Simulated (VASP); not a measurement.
# MnHg (P1) in VASP: single point with r2SCAN

Aim: the single point of MnHg with r2SCAN.

Everything below comes from runs of VASP 6.6.1. Logs are shortened: lines on timing, memory, paths and dates and some standing lists are left out, and cuts for length are marked.

## Step 1: The cell of the first run

The typed cell holds 8 atoms: a = 4.688 Å, b = 6.662 Å, c = 4.794 Å, α = 90.51°, β = 90.72°, γ = 90.70°.

## Step 2: Single point, r2SCAN

POSCAR

```
MnHg
1.0
    3.2935480000     -0.0287860000     -3.3356630000
   -0.0500520000      6.6618530000      0.0075210000
    3.3686310000     -0.0212660000      3.4107460000
Mn Hg
4 4
Direct
    0.0242320000      0.2246280000      0.5418940000
    0.9852810000      0.7761140000      0.4434970000
    0.5223120000      0.2840890000      0.0062010000
    0.4599340000      0.7215680000      0.0365890000
    0.0323880000      0.9955320000      0.9796560000
    0.9215210000      0.4698900000      0.0055620000
    0.5095500000      0.9986410000      0.5545830000
    0.4581580000      0.4351130000      0.4848670000
```

INCAR.step1

```
PREC = Accurate
ENCUT = 520
ISMEAR = -1
SIGMA = 0.1
LREAL = False
LASPH = True
NELM = 100
NBANDS = 60
GGA = PE
ALGO = Normal
EDIFF = 1E-4
LWAVE = True
LCHARG = False
```

INCAR.step2

```
PREC = Accurate
ENCUT = 520
EDIFF = 1E-6
ISMEAR = -1
SIGMA = 0.1
LREAL = False
LASPH = True
NELM = 100
ALGO = Normal
ISIF = 2
LWAVE = False
LCHARG = False
METAGGA = R2SCAN
LMIXTAU = True
NBANDS = 60
ISTART = 1
```

KPOINTS

```
Automatic mesh
0
Gamma
  4 3 4
  0.5 0.5 0
```

Potentials or basis: VASP PAW PBE potentials, release 64 (Mn_pv, Hg).

Launch:

```
cat potpaw_PBE.64/Mn_pv/POTCAR potpaw_PBE.64/Hg/POTCAR > POTCAR
cp INCAR.step1 INCAR
mpirun -np 1 vasp_std > vasp.out
cp INCAR.step2 INCAR
mpirun -np 1 vasp_std > vasp.out
```

OUTCAR:

```text
PREC = Accurate
   ENCUT = 520
   EDIFF = 1E-6
   ISMEAR = -1
   LREAL = False
   LASPH = True
   NELM = 100
   ISIF = 2
   METAGGA = R2SCAN
   ISTART = 1

 ion  position               nearest neighbor table
   1  0.024  0.225  0.542-   8 2.48   5 2.61   7 2.74   6 2.80   7 2.83   2 3.02   8 3.03   5 3.09
                             6 3.09
   2  0.985  0.776  0.443-   5 2.68   7 2.75   7 2.90   6 2.92   5 2.95   4 3.00   1 3.02   4 3.14
                             8 3.20   8 3.35   6 3.41
   3  0.522  0.284  0.006-   6 2.23   8 2.52   8 2.72   7 2.87   4 2.94   5 2.98   5 3.09   6 3.09
                             7 3.26
   4  0.460  0.722  0.037-   5 2.74   6 2.76   8 2.89   3 2.94   7 2.98   2 3.00   6 3.01   7 3.09
                             2 3.14   5 3.24   8 3.25
   5  0.032  0.996  0.980-   1 2.61   2 2.68   4 2.74   2 2.95   3 2.98   7 3.04   1 3.09   3 3.09
                             7 3.17   6 3.21   4 3.24   7 3.53   6 3.54   7 3.71
   6  0.922  0.470  0.006-   3 2.23   4 2.76   1 2.80   2 2.92   4 3.01   3 3.09   1 3.09   8 3.19
                             5 3.21   8 3.29   8 3.40   2 3.41   5 3.54   8 3.57
   7  0.510  0.999  0.555-   1 2.74   2 2.75   1 2.83   3 2.87   2 2.90   8 2.94   4 2.98   5 3.04
                             4 3.09   5 3.17   3 3.26   5 3.53   5 3.71   8 3.77
   8  0.458  0.435  0.485-   1 2.48   3 2.52   3 2.72   4 2.89   7 2.94   1 3.03   6 3.19   2 3.20
                             4 3.25   6 3.29   2 3.35   6 3.40   6 3.57   7 3.77

  LATTYP: Found a triclinic cell.
 ALAT       =     4.6877430296
 B/A-ratio  =     1.4392493247
 C/A-ratio  =     1.4211626419
 COS(alpha) =     0.0021598177
 COS(beta)  =     0.0122223766
 COS(gamma) =     0.7037147187

  Lattice vectors:

 A1 = (  -3.2935480000,   0.0287860000,   3.3356630000)
 A2 = (   0.0750830000,   0.0075200000,   6.7464090000)
 A3 = (  -0.0500520000,   6.6618530000,   0.0075210000)

Analysis of symmetry for initial positions (statically):
=====================================================================
 Subroutine PRICEL returns:
 Original cell was already a primitive cell.

 Routine SETGRP: Setting up the symmetry group for a
 triclinic supercell.

 Subroutine GETGRP returns: Found  1 space group operations
 (whereof  1 operations were pure point group operations)
 out of a pool of  2 trial point group operations.

The static configuration has the point symmetry C_1 .

Analysis of symmetry for dynamics (positions and initial velocities):
=====================================================================
 Subroutine PRICEL returns:
 Original cell was already a primitive cell.

 Routine SETGRP: Setting up the symmetry group for a
 triclinic supercell.

 Subroutine GETGRP returns: Found  1 space group operations
 (whereof  1 operations were pure point group operations)
 out of a pool of  2 trial point group operations.

The dynamic configuration has the point symmetry C_1 .

 Subroutine INISYM returns: Found  1 space group operations
 (whereof  1 operations are pure point group operations),
 and found     1 'primitive' translations

----------------------------------------------------------------------------------------

                                     Primitive cell

  volume of cell :     149.6837

  direct lattice vectors                    reciprocal lattice vectors
     3.293548000 -0.028786000 -3.335663000     0.151800461  0.001309763 -0.149917902
    -0.050052000  6.661853000  0.007521000     0.001129836  0.150117078 -0.000179905
     3.368631000 -0.021266000  3.410746000     0.148456286  0.000949909  0.146573727

  length of vectors
     4.687743030  6.662045269  4.793883116     0.213355273  0.150121437  0.208624133

  position of ions in fractional coordinates (direct lattice)
     0.024232000  0.224628000  0.541894000
     0.985281000  0.776114000  0.443497000
     0.522312000  0.284089000  0.006201000
     0.459934000  0.721568000  0.036589000
     0.032388000  0.995532000  0.979656000
     0.921521000  0.469890000  0.005562000
     0.509550000  0.998641000  0.554583000
     0.458158000  0.435113000  0.484867000

  ion indices of the primitive-cell ions
   primitive index   ion index
                 1           1
                 2           2
                 3           3
                 4           4
                 5           5
                 6           6
                 7           7
                 8           8

----------------------------------------------------------------------------------------

 KPOINTS: Automatic mesh

Automatic generation of k-mesh.
 Grid dimensions read from file:
 generate k-points for:    4    3    4

 Generating k-lattice:

  Cartesian coordinates                     Fractional coordinates (reciprocal lattice)
     0.037950115  0.000327441 -0.037479476     0.250000000  0.000000000  0.000000000
     0.000376612  0.050039026 -0.000059968     0.000000000  0.333333333  0.000000000
     0.037114071  0.000237477  0.036643432     0.000000000  0.000000000  0.250000000

  Length of vectors
     0.053338818  0.050040479  0.052156033

  Shift w.r.t. Gamma in fractional coordinates (k-lattice)
     0.500000000  0.500000000  0.000000000

 Subroutine IBZKPT returns following result:
 ===========================================

 Found     24 irreducible k-points:

 Following reciprocal coordinates:
            Coordinates               Weight
  0.125000  0.166667  0.000000      2.000000
  0.375000  0.166667 -0.000000      2.000000
 -0.375000  0.166667 -0.000000      2.000000
 -0.125000  0.166667 -0.000000      2.000000
  0.125000  0.500000  0.000000      2.000000
  0.375000  0.500000 -0.000000      2.000000
[... 16 lines left out ...]
  0.125000  0.500000  0.500000      2.000000
  0.375000  0.500000  0.500000      2.000000
   k-points           NKPTS =     24   k-points in BZ     NKDIM =     24   number of bands    NBANDS=     60
   number of dos      NEDOS =    301   number of ions     NIONS =      8
   total plane-waves  NPLWV =  64800
   dimension x,y,z NGX =    36 NGY =   50 NGZ =   36
   dimension x,y,z NGXF=    72 NGYF=  100 NGZF=   72
   ions per type =               4   4
   NGX,Y,Z   is equivalent  to a cutoff of  12.77, 12.48, 12.48 a.u.
   NGXF,Y,Z  is equivalent  to a cutoff of  25.53, 24.95, 24.97 a.u.
 SYSTEM =  unknown system
   PREC   = accura    normal or accurate (medium, high low for compatibility)
   ISTART =      1    job   : 0-new  1-cont  2-samecut
   ICHARG =      0    charge: 1-file 2-atom 10-const
   ISPIN  =      1    spin polarized calculation?
   LNONCOLLINEAR =      F non collinear calculations
   LSORBIT =      F    spin-orbit coupling
   LASPH  =      T    aspherical Exc in radial PAW
   ENCUT  =  520.0 eV  38.22 Ry    6.18 a.u.   8.72 12.39  8.91*2*pi/ulx,y,z
   NELM   =    100;   NELMIN=  2; NELMDL=  0     # of ELM steps
   EDIFF  = 0.1E-05   stopping-criterion for ELM
   LREAL  =      F    real-space projection
   EDIFFG = 0.1E-04   stopping-criterion for IOM
   NSW    =      0    number of steps for IOM
   IBRION =     -1    ionic relax: 0-MD 1-quasi-New 2-CG
   NFREE  =      0    steps in history (QN), initial steepest desc. (CG)
   ISIF   =      2    stress and relaxation
   ISYM   =      2    0-nonsym 1-usesym 2-fastsym
   POTIM  = 0.5000    time-step for ionic-motion
   TEBEG  =    0.0;   TEEND  =   0.0 temperature during run
   PSTRESS=    0.0 pullay stress
   NELECT =     100.0000    total number of electrons
   NUPDOWN=      -1.0000    fix difference up-down
   EMIN   =  10.00;   EMAX   =-10.00  energy-range for DOS
   EFERMI =   0.00;   METHOD = LEGACY
   ISMEAR =    -1;   SIGMA  =   0.10  broadening in eV -4-tet -1-fermi 0-gaus
   EFERMI_NEDOS =   21; number of points for ismear=-14 and -15
   IALGO  =     38    algorithm
   IMIX   =      4    mixing-type and parameters
     AMIX     =   0.40;   BMIX     =  1.00
     AMIX_MAG =   1.60;   BMIX_MAG =  1.00
  volume/ion in A,a.u.               =      18.71       126.26
  Fermi-wavevector in a.u.,A,eV,Ry     =   1.431144  2.704470 27.867092  2.048173
  Thomas-Fermi vector in A             =   2.550913
   LORBIT       =      0    0 simple, 1 ext, 2 COOP (PROOUT), +10 PAW based schemes
   METAGGA = R2SCAN    functional components
   LHFCALC =     F    Hartree Fock is set to
   AEXX    =    0.0000 exact exchange contribution
   IVDW    =     0    specifies the selected vdW correction
   LEPSILON=     F    determine dielectric tensor
   LRPA    =     F    only Hartree local field effects (RPA)
 non-spin polarized calculation
  energy-cutoff  :      520.00
  volume of cell :      149.68
 maximum number of plane-waves:      4045
   NGX = 17   NGY = 25   NGZ = 17

 number of electron      99.9999974 magnetization

 Free energy of the ion-electron system (eV)
  ---------------------------------------------------
  ext. energy  EPLUGINS =         0.00000000
  ---------------------------------------------------
  free energy    TOTEN  =      -243.53596300 eV

  energy without entropy =     -242.81174488  energy(sigma->0) =     -243.17385394

 E-fermi :   4.5453     XC(G=0): -12.3780

 val. band max:        4.5438799447   @ k =   0.3750   0.1667  -0.0000
 cond. band min:       4.5467482338   @ k =  -0.3750   0.1667  -0.0000
 fundamental gap:      0.0028682891
 Fermi energy:         4.5452768928

 k-point     1 :       0.1250    0.1667    0.0000
  band No.  band energies     occupation
      1     -45.0290      2.00000
      2     -45.0071      2.00000
      3     -44.9638      2.00000
      4     -44.9451      2.00000
      5     -44.9381      2.00000
      6     -44.9160      2.00000
[... 52 lines left out ...]
     59       7.0513      0.00000
     60       7.9553      0.00000

 k-point     2 :       0.3750    0.1667   -0.0000
  band No.  band energies     occupation
      1     -45.0290      2.00000
      2     -45.0072      2.00000
      3     -44.9637      2.00000
      4     -44.9444      2.00000
      5     -44.9381      2.00000
      6     -44.9159      2.00000
[... 1375 lines left out ...]
     59       7.2673      0.00000
     60       7.5785      0.00000

 k-point    24 :       0.3750    0.5000    0.5000
  band No.  band energies     occupation
      1     -45.0282      2.00000
      2     -45.0079      2.00000
      3     -44.9636      2.00000
      4     -44.9456      2.00000
      5     -44.9387      2.00000
      6     -44.9155      2.00000
[... 52 lines left out ...]
     59       5.5206      0.00012
     60       5.7127      0.00002

------------------------ aborting loop because EDIFF is reached ----------------------------------------

  FORCE on cell =-STRESS in cart. coord.  units (eV):
  Direction    XX          YY          ZZ          XY          YZ          ZX
  --------------------------------------------------------------------------------------
  -------------------------------------------------------------------------------------
  Total       -8.4419829     -9.3703694     -6.2246266      2.7080239     -5.3483609     -3.1121714
  in kB      -90.3609230   -100.2981457    -66.6268834     28.9860265    -57.2475491    -33.3119231
  external PRESSURE =     -85.7619840 kB  Pullay stress =       0.0000000 kB

 VOLUME and BASIS-vectors are now :
 -----------------------------------------------------------------------------
  energy-cutoff  :      520.00
  volume of cell :      149.68
      direct lattice vectors                 reciprocal lattice vectors
     3.293548000 -0.028786000 -3.335663000     0.151800461  0.001309763 -0.149917902
    -0.050052000  6.661853000  0.007521000     0.001129836  0.150117078 -0.000179905
     3.368631000 -0.021266000  3.410746000     0.148456286  0.000949909  0.146573727

 POSITION                                       TOTAL-FORCE (eV/Angst)
 -----------------------------------------------------------------------------------
      1.89401      1.48422      1.76912        -1.171824     -1.126246      0.805869
      4.70020      5.13256     -1.76807         0.001237      0.203194     -0.643350
      1.72693      1.87739     -1.71897        -3.691485     -2.403874      2.207257
      1.60195      4.79296     -1.40396         0.523492     -0.758109      0.697798
      3.35694      6.61032      3.24081         0.214589     -0.310396      0.814372
      3.03029      3.10369     -3.05138         3.301886      3.007471     -3.288485
      3.49643      6.62634      0.19937        -0.268091     -0.906153     -0.516192
      3.12053      2.87516      0.12877         1.090195      2.294114     -0.077269
 -----------------------------------------------------------------------------------
    total drift:                               -0.012315      0.024064     -0.012888

  FREE ENERGIE OF THE ION-ELECTRON SYSTEM (eV)
  ---------------------------------------------------
  free  energy   TOTEN  =      -243.5359629956 eV

  energy  without entropy=     -242.8117448792  energy(sigma->0) =     -243.17385394
```

Run time: 16 min. Hardware: 1 thread of Intel Xeon Platinum 8375C at 2.90GHz (Ice Lake), shared host; peak memory 0.36 GiB.

Results:

| Quantity | Value |
| --- | --- |
| Free energy | -243.5360 eV |
| Pressure | -8.6 GPa |
| Largest force | 5.546 eV/Å |
| Band gap on the k mesh | zero (bands 50 and 51 overlap by 0.17 eV) |

Forces in eV/Å, atoms in the order of the input:
```
Mn  -1.172 -1.126  0.806
Mn   0.001  0.203 -0.643
Mn  -3.691 -2.404  2.207
Mn   0.523 -0.758  0.698
Hg   0.215 -0.310  0.814
Hg   3.302  3.007 -3.288
Hg  -0.268 -0.906 -0.516
Hg   1.090  2.294 -0.077
```

Stress tensor (GPa, compression positive):
```
 -9.04   2.90  -3.33
  2.90 -10.03  -5.72
 -3.33  -5.72  -6.66
```

Levels at points of the mesh, in eV from the Fermi level:
```
           k point  band 46  band 47  band 48  band 49  band 50  band 51  band 52  band 53  band 54  band 55
(0.12, 0.17, 0.00)    -0.48    -0.43    -0.17     0.07     0.08     0.19     0.22     0.30     0.33     0.38
```

Caveat: the cell stands under tension; the PAW data sets were made with another functional, which shifts forces and pressure a little; spin-orbit coupling is left out, which moves the levels of the heavy elements; the run has no spin polarisation.
